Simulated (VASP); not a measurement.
# BaFeO3 (Pm-3m) in VASP: a series of runs

Runs on BaFeO3. Level: LDA+U. Tasks: single point.

Program: VASP 6.6.1. These are calculated values, not measurements. Logs are shortened: lines on timing, memory, paths and dates and some standing lists are left out, and cuts for length are marked.

## (1) The cell of the first run

Symmetry: Pm-3m, No. 221, cubic system. The conventional cell has a = 4.020 Å, b = 4.020 Å, c = 4.020 Å, α = 90.00°, β = 90.00°, γ = 90.00°. Ba (site symmetry m-3m) has 12 O at 2.84 Å and 8 Fe at 3.48 Å within 3.7 Å. Fe (site symmetry m-3m) has 6 O at 2.01 Å within 2.7 Å. O (site symmetry 4/mmm) has 2 Fe at 2.01 Å within 2.7 Å.

## (2) Single point, LDA+U, collinear spin, ferromagnetic start

Input file INCAR:

```
SYSTEM = BaFeO3
  ALGO = Normal
  EDIFF = 1E-6
  ENCUT = 600
  GGA_COMPAT = .FALSE.
  ISIF = 2
  ISMEAR = 0
  ISPIN = 2
  LASPH = .TRUE.
  LCHARG = .FALSE.
  LDAU = .TRUE.
  LDAUJ = 0 0 0
  LDAUL = -1 2 -1
  LDAUPRINT = 1
  LDAUTYPE = 2
  LDAUU = 0 3 0
  LMAXMIX = 4
  LORBIT = 11
  LREAL = .FALSE.
  LWAVE = .FALSE.
  MAGMOM = 0.01 3.41 0.08 0.08 0.08
  NBANDS = 30
  NELM = 200
  PREC = Accurate
  SIGMA = 0.05
```

Input file KPOINTS:

```
k-points
0
G
  5 5 5
  0 0 0
```

Input file POSCAR:

```
BaFeO3
1.0
    4.0199998300      0.0000000000      0.0000000000
    0.0000000000      4.0199998300      0.0000000000
    0.0000000000      0.0000000000      4.0199998300
Ba Fe O
1 1 3
Direct
    0.0000000000      0.0000000000      0.0000000000
    0.5000000000      0.5000000000      0.5000000000
    0.5000000000      0.5000000000      0.0000000000
    0.0000000000      0.5000000000      0.5000000000
    0.5000000000      0.0000000000      0.5000000000
```

Potentials or basis: VASP PAW LDA potentials, release 64 (Ba_sv, Fe, O).

The run is started by

```bash
$ cat potpaw_LDA.64/Ba_sv/POTCAR potpaw_LDA.64/Fe/POTCAR potpaw_LDA.64/O/POTCAR > POTCAR
$ mpirun -np 1 vasp_std > vasp.out
```

OUTCAR:

```text
SYSTEM = BaFeO3
   EDIFF = 1E-6
   ENCUT = 600
   ISIF = 2
   ISMEAR = 0
   ISPIN = 2
   LASPH = .TRUE.
   LORBIT = 11
   LREAL = .FALSE.
   NELM = 200
   PREC = Accurate

 ion  position               nearest neighbor table
   1  0.000  0.000  0.000-   3 2.84   4 2.84   5 2.84   4 2.84   5 2.84   3 2.84   4 2.84   4 2.84
                             3 2.84   5 2.84   5 2.84   3 2.84   2 3.48   2 3.48   2 3.48   2 3.48
   2  0.500  0.500  0.500-   3 2.01   4 2.01   5 2.01   3 2.01   5 2.01   4 2.01   1 3.48   1 3.48
                             1 3.48   1 3.48   1 3.48   1 3.48   1 3.48   1 3.48
   3  0.500  0.500  0.000-   2 2.01   2 2.01   1 2.84   1 2.84   1 2.84   1 2.84
   4  0.000  0.500  0.500-   2 2.01   2 2.01   1 2.84   1 2.84   1 2.84   1 2.84
   5  0.500  0.000  0.500-   2 2.01   2 2.01   1 2.84   1 2.84   1 2.84   1 2.84

  LATTYP: Found a simple cubic cell.
 ALAT       =     4.0199998300

  Lattice vectors:

 A1 = (   4.0199998300,   0.0000000000,   0.0000000000)
 A2 = (   0.0000000000,   4.0199998300,   0.0000000000)
 A3 = (   0.0000000000,   0.0000000000,   4.0199998300)

Analysis of symmetry for initial positions (statically):
=====================================================================
 Subroutine PRICEL returns:
 Original cell was already a primitive cell.

 Routine SETGRP: Setting up the symmetry group for a
 simple cubic supercell.

 Subroutine GETGRP returns: Found 48 space group operations
 (whereof 48 operations were pure point group operations)
 out of a pool of 48 trial point group operations.

The static configuration has the point symmetry O_h .

Analysis of symmetry for dynamics (positions and initial velocities):
=====================================================================
 Subroutine PRICEL returns:
 Original cell was already a primitive cell.

 Routine SETGRP: Setting up the symmetry group for a
 simple cubic supercell.

 Subroutine GETGRP returns: Found 48 space group operations
 (whereof 48 operations were pure point group operations)
 out of a pool of 48 trial point group operations.

The dynamic configuration has the point symmetry O_h .

Analysis of structural, dynamic, and magnetic symmetry:
=====================================================================
 Subroutine PRICEL returns:
 Original cell was already a primitive cell.

 Routine SETGRP: Setting up the symmetry group for a
 simple cubic supercell.
[... 168 lines left out ...]
  o =  0.9769  v =  0.0000 -0.0190 -0.0000  0.9998  0.0000  0.0000  0.0000  0.0000  0.0000  0.0000      0.0000  0.0000  0.0000  0.0000  0.0000  0.0000  0.0000  0.0000  0.0000  0.0000
  o =  0.9769  v =  1.0000  0.0000  0.0000  0.0000  0.0000  0.0000  0.0000  0.0000  0.0000  0.0000      0.0000  0.0000  0.0000  0.0000  0.0000  0.0000  0.0000  0.0000  0.0000  0.0000

 number of electron      36.0000009 magnetization       4.0503647

 Free energy of the ion-electron system (eV)
  ---------------------------------------------------
  ext. energy  EPLUGINS =         0.00000000
  ---------------------------------------------------
  free energy    TOTEN  =       -36.12191859 eV

  energy without entropy =      -36.11915807  energy(sigma->0) =      -36.12053833

 E-fermi :   2.2082     XC(G=0): -11.5537

 val. band max:        2.1973749435   @ k =   0.4000   0.4000   0.4000
 cond. band min:       2.2186972121   @ k =   0.2000   0.2000   0.2000
 fundamental gap:      0.0213222686
 Fermi energy:         2.2081581681

 spin component 1

 k-point     1 :       0.0000    0.0000    0.0000
  band No.  band energies     occupation
      1     -22.3414      1.00000
      2     -14.8032      1.00000
      3     -13.8421      1.00000
      4     -13.8421      1.00000
      5      -7.5768      1.00000
      6      -7.5768      1.00000
[... 319 lines left out ...]
     29      15.8352      0.00000
     30      16.9663      0.00000
 Fermi energy:         2.2081581681

 spin component 2

 k-point     1 :       0.0000    0.0000    0.0000
  band No.  band energies     occupation
      1     -22.3294      1.00000
      2     -14.5985      1.00000
      3     -13.4942      1.00000
      4     -13.4942      1.00000
      5      -7.5516      1.00000
      6      -7.5516      1.00000
[... 319 lines left out ...]
     29      16.2858      0.00000
     30      17.3785      0.00000

------------------------ aborting loop because EDIFF is reached ----------------------------------------

  FORCE on cell =-STRESS in cart. coord.  units (eV):
  Direction    XX          YY          ZZ          XY          YZ          ZX
  --------------------------------------------------------------------------------------
  -------------------------------------------------------------------------------------
  Total       -5.2715748     -5.2715748     -5.2715748      0.0000000     -0.0000000      0.0000000
  in kB     -130.0088312   -130.0088312   -130.0088312      0.0000000     -0.0000000      0.0000000
  external PRESSURE =    -130.0088312 kB  Pullay stress =       0.0000000 kB

 VOLUME and BASIS-vectors are now :
 -----------------------------------------------------------------------------
  energy-cutoff  :      600.00
  volume of cell :       64.96
      direct lattice vectors                 reciprocal lattice vectors
     4.019999830  0.000000000  0.000000000     0.248756229  0.000000000  0.000000000
     0.000000000  4.019999830  0.000000000     0.000000000  0.248756229  0.000000000
     0.000000000  0.000000000  4.019999830     0.000000000  0.000000000  0.248756229

 POSITION                                       TOTAL-FORCE (eV/Angst)
 -----------------------------------------------------------------------------------
      0.00000      0.00000      0.00000         0.000000      0.000000      0.000000
      2.01000      2.01000      2.01000         0.000000      0.000000      0.000000
      2.01000      2.01000      0.00000         0.000000      0.000000      0.000000
      0.00000      2.01000      2.01000         0.000000      0.000000      0.000000
      2.01000      0.00000      2.01000         0.000000      0.000000      0.000000
 -----------------------------------------------------------------------------------
    total drift:                                0.000000     -0.000000     -0.000000

  FREE ENERGIE OF THE ION-ELECTRON SYSTEM (eV)
  ---------------------------------------------------
  free  energy   TOTEN  =       -36.1219185883 eV

  energy  without entropy=      -36.1191580740  energy(sigma->0) =      -36.12053833

 total charge

# of ion       s       p       d       tot
------------------------------------------
    1        2.003   5.628   0.316   7.947
    2        0.383   0.559   5.849   6.791
    3        1.553   3.361   0.000   4.913
    4        1.553   3.361   0.000   4.913
    5        1.553   3.361   0.000   4.913
--------------------------------------------------
tot          7.044  16.269   6.165  29.478

 magnetization (x)

# of ion       s       p       d       tot
------------------------------------------
    1        0.001   0.004   0.007   0.012
    2        0.024   0.026   3.584   3.634
    3        0.010   0.084   0.000   0.094
    4        0.010   0.084   0.000   0.094
    5        0.010   0.084   0.000   0.094
--------------------------------------------------
tot          0.055   0.282   3.591   3.928
```

It took 33 s on 1 thread of Intel Xeon 8481C, shared host; peak memory 0.19 GiB.

Results:

| Quantity | Value |
| --- | --- |
| Free energy | -36.1219 eV |
| Pressure | -13.0 GPa |
| Net moment | 4.05 μB per cell |
| Site moments | Ba +0.01; Fe +3.63; O +0.09 μB |
| Valence electrons inside the program's atomic spheres | Ba 7.95; Fe 6.79; O 4.91 |

Levels at points of the mesh, in eV from the Fermi level:
Spin up:
| k point | band 16 | band 17 | band 18 | band 19 | band 20 | band 21 | band 22 | band 23 | band 24 | band 25 |
| --- | --- | --- | --- | --- | --- | --- | --- | --- | --- | --- |
| (0.00, 0.00, 0.00) | -1.18 | -1.18 | -1.18 | -0.34 | -0.34 | -0.34 | 5.05 | 5.05 | 6.31 | 7.97 |
Spin down:
```
           k point  band 12  band 13  band 14  band 15  band 16  band 17  band 18  band 19  band 20  band 21
(0.00, 0.00, 0.00)    -0.94    -0.94    -0.15    -0.15    -0.15     0.45     0.45     0.45     1.10     1.10
```

Eigenvalues of the final occupation matrices:
```
    site  spin  trace               eigenvalues
site 2 d     1   4.73  0.90 0.90 0.98 0.98 0.98
site 2 d     2   1.14  0.18 0.18 0.18 0.30 0.30
```

Caveat: the cell stands under tension; spin-orbit coupling is left out, which moves the levels of the heavy elements; a cell with one magnetic atom can't hold antiferromagnetic order, which such compounds often take.

## (3) Single point, LDA+U, collinear spin, ferromagnetic start

Input file INCAR:

```
  PREC = Accurate
  ENCUT = 600
  EDIFF = 1E-6
  ISMEAR = 0
  SIGMA = 0.05
  LREAL = F
  LASPH = T
  NELM = 200
  ALGO = Normal
  ISIF = 2
  LWAVE = F
  LCHARG = F
  ISPIN = 2
  MAGMOM = 0.01 3.75 0.09 0.09 0.09
  LORBIT = 11
  NUPDOWN = 4.0
  LMAXMIX = 4
  LDAU = T
  LDAUTYPE = 2
  LDAUL = -1 2 -1
  LDAUU = 0 3 0
  LDAUJ = 0 0 0
  LDAUPRINT = 1
  GGA = CA
  NBANDS = 30
  GGA_COMPAT = F
```

Input file KPOINTS:

```
Automatic mesh
0
Gamma
  5 5 5
```

POSCAR is that of step 2.

Potentials or basis: VASP PAW LDA potentials, release 64 (Ba_sv, Fe, O).

The run is started by

```bash
$ cat potpaw_LDA.64/Ba_sv/POTCAR potpaw_LDA.64/Fe/POTCAR potpaw_LDA.64/O/POTCAR > POTCAR
$ mpirun -np 1 vasp_std > vasp.out
```

OUTCAR:

```text
PREC = Accurate
   ENCUT = 600
   EDIFF = 1E-6
   ISMEAR = 0
   LREAL = F
   LASPH = T
   NELM = 200
   ISIF = 2
   ISPIN = 2
   LORBIT = 11
   NUPDOWN = 4.0
   GGA = CA

 ion  position               nearest neighbor table
   1  0.000  0.000  0.000-   3 2.84   4 2.84   5 2.84   4 2.84   5 2.84   3 2.84   4 2.84   4 2.84
                             3 2.84   5 2.84   5 2.84   3 2.84   2 3.48   2 3.48   2 3.48   2 3.48
   2  0.500  0.500  0.500-   3 2.01   4 2.01   5 2.01   3 2.01   5 2.01   4 2.01   1 3.48   1 3.48
                             1 3.48   1 3.48   1 3.48   1 3.48   1 3.48   1 3.48
   3  0.500  0.500  0.000-   2 2.01   2 2.01   1 2.84   1 2.84   1 2.84   1 2.84
   4  0.000  0.500  0.500-   2 2.01   2 2.01   1 2.84   1 2.84   1 2.84   1 2.84
   5  0.500  0.000  0.500-   2 2.01   2 2.01   1 2.84   1 2.84   1 2.84   1 2.84

  LATTYP: Found a simple cubic cell.
 ALAT       =     4.0199998300

  Lattice vectors:

 A1 = (   4.0199998300,   0.0000000000,   0.0000000000)
 A2 = (   0.0000000000,   4.0199998300,   0.0000000000)
 A3 = (   0.0000000000,   0.0000000000,   4.0199998300)

Analysis of symmetry for initial positions (statically):
[... 893 lines left out ...]
  Total       -5.3202701     -5.3202701     -5.3202701      0.0000000     -0.0000000      0.0000000
  in kB     -131.2097654   -131.2097654   -131.2097654      0.0000000     -0.0000000      0.0000000
  external PRESSURE =    -131.2097654 kB  Pullay stress =       0.0000000 kB

 VOLUME and BASIS-vectors are now :
 -----------------------------------------------------------------------------
  energy-cutoff  :      600.00
  volume of cell :       64.96
      direct lattice vectors                 reciprocal lattice vectors
     4.019999830  0.000000000  0.000000000     0.248756229  0.000000000  0.000000000
     0.000000000  4.019999830  0.000000000     0.000000000  0.248756229  0.000000000
     0.000000000  0.000000000  4.019999830     0.000000000  0.000000000  0.248756229

 POSITION                                       TOTAL-FORCE (eV/Angst)
 -----------------------------------------------------------------------------------
      0.00000      0.00000      0.00000         0.000000      0.000000      0.000000
      2.01000      2.01000      2.01000         0.000000      0.000000      0.000000
      2.01000      2.01000      0.00000         0.000000      0.000000      0.000000
      0.00000      2.01000      2.01000         0.000000      0.000000      0.000000
      2.01000      0.00000      2.01000         0.000000      0.000000      0.000000
 -----------------------------------------------------------------------------------
    total drift:                                0.000000     -0.000000     -0.000000

  FREE ENERGIE OF THE ION-ELECTRON SYSTEM (eV)
  ---------------------------------------------------
  free  energy   TOTEN  =       -36.1212809911 eV

  energy  without entropy=      -36.1200337128  energy(sigma->0) =      -36.12065735

 total charge

# of ion       s       p       d       tot
------------------------------------------
    1        2.003   5.628   0.316   7.947
    2        0.383   0.559   5.848   6.790
    3        1.553   3.361   0.000   4.913
    4        1.553   3.361   0.000   4.913
    5        1.553   3.361   0.000   4.913
--------------------------------------------------
tot          7.044  16.268   6.164  29.477

 magnetization (x)

# of ion       s       p       d       tot
------------------------------------------
    1        0.002   0.004   0.008   0.013
    2        0.025   0.026   3.580   3.630
    3        0.010   0.071   0.000   0.080
    4        0.010   0.071   0.000   0.080
    5        0.010   0.071   0.000   0.080
--------------------------------------------------
tot          0.055   0.241   3.588   3.884
```

Wall time 34 s (1 thread of Intel Xeon 8481C, shared host); peak memory 0.19 GiB.

Results:

| Property | Result |
| --- | --- |
| Free energy | -36.1213 eV |
| Pressure | -13.1 GPa |
| Net moment | 4.00 μB per cell |
| Site moments | Ba +0.01; Fe +3.63; O +0.08 μB |
| Valence electrons inside the program's atomic spheres | Ba 7.95; Fe 6.79; O 4.91 |

Eigenvalues of the final occupation matrices:
```csv
site,spin,trace,eigenvalues
site 2 d,1,4.73,0.90 0.90 0.98 0.98 0.98
site 2 d,2,1.15,0.18 0.18 0.18 0.30 0.30
```

Caveat: the cell stands under tension; spin-orbit coupling is left out, which moves the levels of the heavy elements; the total moment is fixed, so each spin has its own Fermi level and the state may be an excited one; a cell with one magnetic atom can't hold antiferromagnetic order, which such compounds often take. The state reached can hang on the start; a lower one may exist.
